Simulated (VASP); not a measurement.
# SiO2 (P4_2/mnm) in VASP: further runs

Runs on SiO2. Level: LDA. Tasks: single point.

Everything below comes from runs of VASP 6.6.1. Logs are shortened: lines on timing, memory, paths and dates and some standing lists are left out, and cuts for length are marked.

**1. The cell of the first run**

The structure is tetragonal, space group P4_2/mnm (No. 136). Conventional cell: a = 4.167 Å, b = 4.167 Å, c = 2.393 Å, α = 90.00°, β = 90.00°, γ = 90.00°. Within 2.2 Å of Si (site symmetry mmm) lie 6 O at 1.66 to 1.80 Å. Within 2.2 Å of O (site symmetry m2m) lie 3 Si at 1.66 to 1.80 Å.

**2. Single point, LDA (6.92 Å³/atom)**

File INCAR:

```
SYSTEM = SiO2
PREC = Accurate ; ENCUT = 1340
EDIFF = 1E-6 ; ISMEAR = 0
SIGMA = 0.05 ; LREAL = .False.
LASPH = .True. ; NELM = 120
ALGO = Normal ; ISIF = 2
LWAVE = .False. ; LCHARG = .False.
GGA = CA ; NBANDS = 25
GGA_COMPAT = .False.
```

File KPOINTS:

```
Automatic mesh
0
Gamma
  6 6 10
  0 0 0
```

File POSCAR:

```
SiO2
1.0
    4.1667182160      0.0000000000      0.0000000000
    0.0000000000      4.1667182160      0.0000000000
    0.0000000000      0.0000000000      2.3925295996
Si O
2 4
Direct
    0.5000000000      0.5000000000      0.5000000000
    0.0000000000      0.0000000000      0.0000000000
    0.6944252994      0.6944252994      0.0000000000
    0.1944252994      0.8055747006      0.5000000000
    0.3055747006      0.3055747006      0.0000000000
    0.8055747006      0.1944252994      0.5000000000
```

Potentials or basis: VASP PAW LDA potentials, release 64 (Si, O_h).

Started as:

```
> cat potpaw_LDA.64/Si/POTCAR potpaw_LDA.64/O_h/POTCAR > POTCAR
> mpirun -np 1 vasp_std > vasp.out
```

OUTCAR:

```text
SYSTEM = SiO2
   PREC = Accurate
   ENCUT = 1340
   EDIFF = 1E-6
   ISMEAR = 0
   LREAL = .False.
   LASPH = .True.
   NELM = 120
   ISIF = 2
   GGA = CA

 ion  position               nearest neighbor table
   1  0.500  0.500  0.500-   3 1.66   5 1.66   3 1.66   5 1.66   4 1.80   6 1.80
   2  0.000  0.000  0.000-   4 1.66   6 1.66   4 1.66   6 1.66   5 1.80   3 1.80
   3  0.694  0.694  0.000-   1 1.66   1 1.66   2 1.80
   4  0.194  0.806  0.500-   2 1.66   2 1.66   1 1.80
   5  0.306  0.306  0.000-   1 1.66   1 1.66   2 1.80
   6  0.806  0.194  0.500-   2 1.66   2 1.66   1 1.80

  LATTYP: Found a simple tetragonal cell.
 ALAT       =     4.1667182160
 C/A-ratio  =     0.5742000000

  Lattice vectors:

 A1 = (   4.1667182160,   0.0000000000,   0.0000000000)
 A2 = (   0.0000000000,   4.1667182160,   0.0000000000)
 A3 = (   0.0000000000,   0.0000000000,   2.3925295996)

Analysis of symmetry for initial positions (statically):
=====================================================================
 Subroutine PRICEL returns:
 Original cell was already a primitive cell.

 Routine SETGRP: Setting up the symmetry group for a
 simple tetragonal supercell.

 Subroutine GETGRP returns: Found 16 space group operations
 (whereof  8 operations were pure point group operations)
 out of a pool of 16 trial point group operations.

The static configuration has the point symmetry D_2h.
 The point group associated with its full space group is D_4h.

Analysis of symmetry for dynamics (positions and initial velocities):
=====================================================================
 Subroutine PRICEL returns:
 Original cell was already a primitive cell.

 Routine SETGRP: Setting up the symmetry group for a
 simple tetragonal supercell.

 Subroutine GETGRP returns: Found 16 space group operations
 (whereof  8 operations were pure point group operations)
 out of a pool of 16 trial point group operations.

The dynamic configuration has the point symmetry D_2h.
 The point group associated with its full space group is D_4h.

 Subroutine INISYM returns: Found 16 space group operations
 (whereof  8 operations are pure point group operations),
 and found     1 'primitive' translations

----------------------------------------------------------------------------------------

                                     Primitive cell

  volume of cell :      41.5380

  direct lattice vectors                    reciprocal lattice vectors
     4.166718216  0.000000000  0.000000000     0.239997031  0.000000000  0.000000000
     0.000000000  4.166718216  0.000000000     0.000000000  0.239997031  0.000000000
     0.000000000  0.000000000  2.392529600     0.000000000  0.000000000  0.417967661

  length of vectors
     4.166718216  4.166718216  2.392529600     0.239997031  0.239997031  0.417967661

  position of ions in fractional coordinates (direct lattice)
     0.500000000  0.500000000  0.500000000
     0.000000000  0.000000000  0.000000000
     0.694425299  0.694425299  0.000000000
     0.194425299  0.805574701  0.500000000
     0.305574701  0.305574701  0.000000000
     0.805574701  0.194425299  0.500000000

  ion indices of the primitive-cell ions
   primitive index   ion index
                 1           1
                 2           2
                 3           3
                 4           4
                 5           5
                 6           6

----------------------------------------------------------------------------------------

 KPOINTS: Automatic mesh

Automatic generation of k-mesh.
 Grid dimensions read from file:
 generate k-points for:    6    6   10

 Generating k-lattice:

  Cartesian coordinates                     Fractional coordinates (reciprocal lattice)
     0.039999505  0.000000000  0.000000000     0.166666667  0.000000000  0.000000000
     0.000000000  0.039999505  0.000000000     0.000000000  0.166666667  0.000000000
     0.000000000  0.000000000  0.041796766     0.000000000  0.000000000  0.100000000

  Length of vectors
     0.039999505  0.039999505  0.041796766

  Shift w.r.t. Gamma in fractional coordinates (k-lattice)
     0.000000000  0.000000000  0.000000000

 Subroutine IBZKPT returns following result:
 ===========================================

 Found     60 irreducible k-points:

 Following reciprocal coordinates:
            Coordinates               Weight
  0.000000  0.000000  0.000000      1.000000
  0.166667  0.000000  0.000000      4.000000
  0.333333  0.000000  0.000000      4.000000
  0.500000  0.000000  0.000000      2.000000
  0.166667  0.166667  0.000000      4.000000
  0.333333  0.166667  0.000000      8.000000
[... 16 lines left out ...]
  0.333333  0.000000  0.200000      8.000000
  0.500000  0.000000  0.200000      4.000000
 [... further k-points ...]
   k-points           NKPTS =     60   k-points in BZ     NKDIM =     60   number of bands    NBANDS=     25
   number of dos      NEDOS =    301   number of ions     NIONS =      6
   total plane-waves  NPLWV =  75000
   dimension x,y,z NGX =    50 NGY =   50 NGZ =   30
   dimension x,y,z NGXF=   100 NGYF=  100 NGZF=   60
   ions per type =               2   4
   NGX,Y,Z   is equivalent  to a cutoff of  19.95, 19.95, 20.85 a.u.
   NGXF,Y,Z  is equivalent  to a cutoff of  39.90, 39.90, 41.69 a.u.
 SYSTEM =  SiO2
   PREC   = accura    normal or accurate (medium, high low for compatibility)
   ISTART =      0    job   : 0-new  1-cont  2-samecut
   ICHARG =      2    charge: 1-file 2-atom 10-const
   ISPIN  =      1    spin polarized calculation?
   LNONCOLLINEAR =      F non collinear calculations
   LSORBIT =      F    spin-orbit coupling
   LASPH  =      T    aspherical Exc in radial PAW
   ENCUT  = 1340.0 eV  98.49 Ry    9.92 a.u.  12.44 12.44  7.14*2*pi/ulx,y,z
   NELM   =    120;   NELMIN=  2; NELMDL= -5     # of ELM steps
   EDIFF  = 0.1E-05   stopping-criterion for ELM
   LREAL  =      F    real-space projection
   EDIFFG = 0.1E-04   stopping-criterion for IOM
   NSW    =      0    number of steps for IOM
   IBRION =     -1    ionic relax: 0-MD 1-quasi-New 2-CG
   NFREE  =      0    steps in history (QN), initial steepest desc. (CG)
   ISIF   =      2    stress and relaxation
   ISYM   =      2    0-nonsym 1-usesym 2-fastsym
   POTIM  = 0.5000    time-step for ionic-motion
   TEBEG  =    0.0;   TEEND  =   0.0 temperature during run
   PSTRESS=    0.0 pullay stress
   NELECT =      32.0000    total number of electrons
   NUPDOWN=      -1.0000    fix difference up-down
   EMIN   =  10.00;   EMAX   =-10.00  energy-range for DOS
   EFERMI =   0.00;   METHOD = LEGACY
   ISMEAR =     0;   SIGMA  =   0.05  broadening in eV -4-tet -1-fermi 0-gaus
   EFERMI_NEDOS =   21; number of points for ismear=-14 and -15
   IALGO  =     38    algorithm
   IMIX   =      4    mixing-type and parameters
     AMIX     =   0.40;   BMIX     =  1.00
     AMIX_MAG =   1.60;   BMIX_MAG =  1.00
  volume/ion in A,a.u.               =       6.92        46.72
  Fermi-wavevector in a.u.,A,eV,Ry     =   1.500754  2.836015 30.643910  2.252264
  Thomas-Fermi vector in A             =   2.612214
   LORBIT       =      0    0 simple, 1 ext, 2 COOP (PROOUT), +10 PAW based schemes
   GGA     = CA    functional components
   LHFCALC =     F    Hartree Fock is set to
   AEXX    =    0.0000 exact exchange contribution
   IVDW    =     0    specifies the selected vdW correction
   LEPSILON=     F    determine dielectric tensor
   LRPA    =     F    only Hartree local field effects (RPA)
 non-spin polarized calculation
 Gauss-broadening in eV      SIGMA  =   0.05
  energy-cutoff  :     1340.00
  volume of cell :       41.54
 maximum number of plane-waves:      4712
 NGX is ok and might be reduce to    50

 number of electron      32.0000003 magnetization

 Free energy of the ion-electron system (eV)
  ---------------------------------------------------
  ext. energy  EPLUGINS =         0.00000000
  ---------------------------------------------------
  free energy    TOTEN  =       -50.63236461 eV

  energy without entropy =      -50.63236461  energy(sigma->0) =      -50.63236461

 E-fermi :  10.4806     XC(G=0): -13.2990

 val. band max:       10.2127348411   @ k =   0.0000   0.0000   0.0000
 cond. band min:      18.0427620735   @ k =   0.0000   0.0000   0.0000
 fundamental gap:      7.8300272324
 Fermi energy:        10.4806195154

 k-point     1 :       0.0000    0.0000    0.0000
  band No.  band energies     occupation
      1     -13.4034      2.00000
      2      -9.3466      2.00000
      3      -9.3466      2.00000
      4      -9.2887      2.00000
      5      -1.3044      2.00000
      6       2.5890      2.00000
[... 17 lines left out ...]
     24      25.2444      0.00000
     25      26.7686      0.00000

 k-point     2 :       0.1667    0.0000    0.0000
  band No.  band energies     occupation
      1     -13.2509      2.00000
      2     -10.2045      2.00000
      3      -9.2624      2.00000
      4      -8.7429      2.00000
      5      -1.2199      2.00000
      6       1.8790      2.00000
[... 17 lines left out ...]
     24      25.3364      0.00000
     25      26.5260      0.00000

 k-point     3 :       0.3333    0.0000    0.0000
  band No.  band energies     occupation
      1     -12.8036      2.00000
      2     -11.1899      2.00000
      3      -9.0365      2.00000
      4      -8.5907      2.00000
      5      -0.8849      2.00000
      6       0.7603      2.00000
[... 552 lines left out ...]
 k-point    23 :       0.3333    0.0000    0.2000
  band No.  band energies     occupation
      1     -12.1288      2.00000
      2     -10.6218      2.00000
      3      -8.6517      2.00000
      4      -8.3192      2.00000
      5      -0.2826      2.00000
      6       1.2751      2.00000
[... 17 lines left out ...]
     24      24.9232      0.00000
     25      25.3345      0.00000

 k-point    24 :       0.5000    0.0000    0.2000
  band No.  band energies     occupation
      1     -11.4613      2.00000
      2     -11.4613      2.00000
      3      -8.4348      2.00000
      4      -8.4348      2.00000
      5       0.3869      2.00000
      6       0.3869      2.00000
[... 17 lines left out ...]
     24      24.5867      0.00000
     25      25.6146      0.00000

 [... further k-points ...]

------------------------ aborting loop because EDIFF is reached ----------------------------------------

  FORCE on cell =-STRESS in cart. coord.  units (eV):
  Direction    XX          YY          ZZ          XY          YZ          ZX
  --------------------------------------------------------------------------------------
  -------------------------------------------------------------------------------------
  Total        6.2404757      6.2404757     28.0830784      0.0000000      0.0000000      0.0000000
  in kB      240.7036621    240.7036621   1083.2026474      0.0000000      0.0000000      0.0000000
  external PRESSURE =     521.5366572 kB  Pullay stress =       0.0000000 kB

 VOLUME and BASIS-vectors are now :
 -----------------------------------------------------------------------------
  energy-cutoff  :     1340.00
  volume of cell :       41.54
      direct lattice vectors                 reciprocal lattice vectors
     4.166718216  0.000000000  0.000000000     0.239997031  0.000000000  0.000000000
     0.000000000  4.166718216  0.000000000     0.000000000  0.239997031  0.000000000
     0.000000000  0.000000000  2.392529600     0.000000000  0.000000000  0.417967661

 POSITION                                       TOTAL-FORCE (eV/Angst)
 -----------------------------------------------------------------------------------
      2.08336      2.08336      1.19626         0.000000      0.000000     -0.000000
      0.00000      0.00000      0.00000         0.000000      0.000000     -0.000000
      2.89347      2.89347      0.00000         0.426216      0.426216     -0.000000
      0.81012      3.35660      1.19626         0.426216     -0.426216      0.000000
      1.27324      1.27324      0.00000        -0.426216     -0.426216      0.000000
      3.35660      0.81012      1.19626        -0.426216      0.426216     -0.000000
 -----------------------------------------------------------------------------------
    total drift:                                0.000000     -0.000000      0.000000

  FREE ENERGIE OF THE ION-ELECTRON SYSTEM (eV)
  ---------------------------------------------------
  free  energy   TOTEN  =       -50.6323646095 eV

  energy  without entropy=      -50.6323646095  energy(sigma->0) =      -50.63236461
```

Wall time 3.3 min (1 thread of Intel Xeon Platinum 8488C (Sapphire Rapids), shared host); peak memory 0.33 GiB.

Results:

- Free energy: -50.6324 eV
- Pressure: 52.2 GPa
- Largest force: 0.603 eV/Å
- Band gap on the k mesh: 7.83 eV

Forces on the atoms (eV/Å):
```
Si   0.000  0.000  0.000
Si   0.000  0.000  0.000
O    0.426  0.426  0.000
O    0.426 -0.426  0.000
O   -0.426 -0.426  0.000
O   -0.426  0.426  0.000
```

Stress tensor (GPa, compression positive):
```
 24.07   0.00   0.00
  0.00  24.07   0.00
  0.00   0.00 108.32
```

Caveat: the stress differs along the axes, from 24 to 108 GPa. A k mesh can miss the band edges.

**3. Single point, LDA (7.66 Å³/atom)**

This run uses another cell than the first one, of 7.66 Å³/atom.

File INCAR:

```
SYSTEM = SiO2
ALGO = Normal
EDIFF = 1E-6
ENCUT = 1340
GGA_COMPAT = .FALSE.
ISIF = 2
ISMEAR = 0
LASPH = .TRUE.
LCHARG = .FALSE.
LREAL = .FALSE.
LWAVE = .FALSE.
NBANDS = 25
NELM = 120
PREC = Accurate
SIGMA = 0.05
```

File KPOINTS:

```
k-points
0
G
  6 6 10
  0 0 0
```

POSCAR: that of step 2 with these lines changed.

```diff
@@ -2,5 +2,5 @@
 1.0
-    4.1667182160      0.0000000000      0.0000000000
-    0.0000000000      4.1667182160      0.0000000000
-    0.0000000000      0.0000000000      2.3925295996
+    4.3092533754      0.0000000000      0.0000000000
+    0.0000000000      4.3092533754      0.0000000000
+    0.0000000000      0.0000000000      2.4743732881
 Si O
```

Potentials or basis: VASP PAW LDA potentials, release 64 (Si, O_h).

Started as:

```
> cat potpaw_LDA.64/Si/POTCAR potpaw_LDA.64/O_h/POTCAR > POTCAR
> mpirun -np 1 vasp_std > vasp.out
```

It took 3.5 min on 1 thread of Intel Xeon Platinum 8259CL at 2.50GHz (Skylake/Cascade Lake), shared host; peak memory 0.36 GiB.

Results (log left out):

```
Free energy            : -51.4300 eV
Pressure               : 8.2 GPa
Largest force          : 0.628 eV/Å
Band gap on the k mesh : 5.99 eV
```

Forces on the atoms (eV/Å):
```
Si   0.000  0.000  0.000
Si   0.000  0.000  0.000
O   -0.444 -0.444  0.000
O   -0.444  0.444  0.000
O    0.444  0.444  0.000
O    0.444 -0.444  0.000
```

Stress tensor (GPa, compression positive):
```
-12.09   0.00   0.00
  0.00 -12.09   0.00
  0.00   0.00  48.83
```

Levels at points of the mesh, in eV from the valence-band top:
```csv
k point,band 12,band 13,band 14,band 15,band 16,band 17,band 18,band 19,band 20,band 21
"(0.00, 0.00, 0.00)",-2.38,-1.79,-0.97,-0.97,0.00,5.99,8.45,9.83,9.83,10.72
"(0.50, 0.00, 0.00)",-3.33,-2.02,-2.02,-1.18,-1.18,8.41,8.41,10.22,10.22,10.80
"(0.50, 0.50, 0.00)",-2.61,-2.47,-2.47,-2.46,-2.46,8.39,8.39,10.97,10.97,12.20
"(0.00, 0.00, 0.50)",-4.77,-2.75,-2.75,-2.65,-2.65,8.93,8.93,11.91,11.91,12.27
"(0.50, 0.00, 0.50)",-4.03,-2.40,-2.40,-1.70,-1.70,8.56,8.56,9.04,9.04,12.02
"(0.50, 0.50, 0.50)",-4.68,-1.92,-1.92,-1.49,-1.49,6.88,6.88,10.62,10.62,11.09
```

Caveat: the stress differs along the axes, from -12 to 49 GPa.
